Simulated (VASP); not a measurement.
Set up this calculation in VASP 6.6.1, as the native input.

```
Task                   : single point
Functional             : PBE
Potentials or basis    : VASP PAW PBE potentials, release 64 (Zr_sv, Hf_pv, C)
Cutoff                 : 600 eV
k mesh                 : 5 × 5 × 2
Occupations            : gaussian, width 0.2 eV
Spin                   : no spin polarisation
Dipole correction      : no
Further INCAR settings : ALGO = Normal; EDIFF = 1e-06; NBANDS = 31
```

The structure of Hf2ZrC3 lies in POSCAR:

```
Hf2ZrC3
1.0
    4.1483833234      0.0000000000      0.0000000000
    0.0000000000      4.1483833234      0.0000000000
    0.0000000000      0.0000000000      5.4157307576
Zr Hf C
1 2 3
Direct
    0.0000000000      0.0000000000      0.0000000000
    0.5000000000      0.5000000000      0.2385085104
    0.5000000000      0.5000000000      0.7614914896
    0.0000000000      0.5000000000      0.0000000000
    0.5000000000      0.0000000000      0.0000000000
    0.0000000000      0.0000000000      0.5000000000
```

The cell was generated, and may not be a known phase.

These files were run (other wordings do the same):

INCAR

```
PREC = Accurate ; ENCUT = 600
EDIFF = 1E-6 ; ISMEAR = 0
SIGMA = 0.2 ; LREAL = F
LASPH = T ; NELM = 120
ALGO = Normal ; ISIF = 2
LWAVE = F ; LCHARG = F
GGA = PE ; NBANDS = 31
GGA_COMPAT = F
```

KPOINTS

```
Automatic mesh
0
Gamma
  5 5 2
```

Potentials or basis: VASP PAW PBE potentials, release 64 (Zr_sv, Hf_pv, C).

Launch:

```sh
$ cat potpaw_PBE.64/Zr_sv/POTCAR potpaw_PBE.64/Hf_pv/POTCAR potpaw_PBE.64/C/POTCAR > POTCAR
$ mpirun -np 1 vasp_std > vasp.out
```

Results of the run:

```json
{"Pressure": "-0.6 GPa", "Largest force": "0.126 eV/Å", "Band gap on the k mesh": "zero (bands 22 and 23 overlap by 1.80 eV)"}
```

Caveat: the k points lie up to 0.58 Å⁻¹ apart, too coarse for converged energies and pressures of a metal; spin-orbit coupling is left out, which moves the levels of the heavy elements.

Wall time 38 s on 1 thread of Intel(R) Xeon(R) Processor (Emerald Rapids) (shared host), peak memory 0.25 GiB.
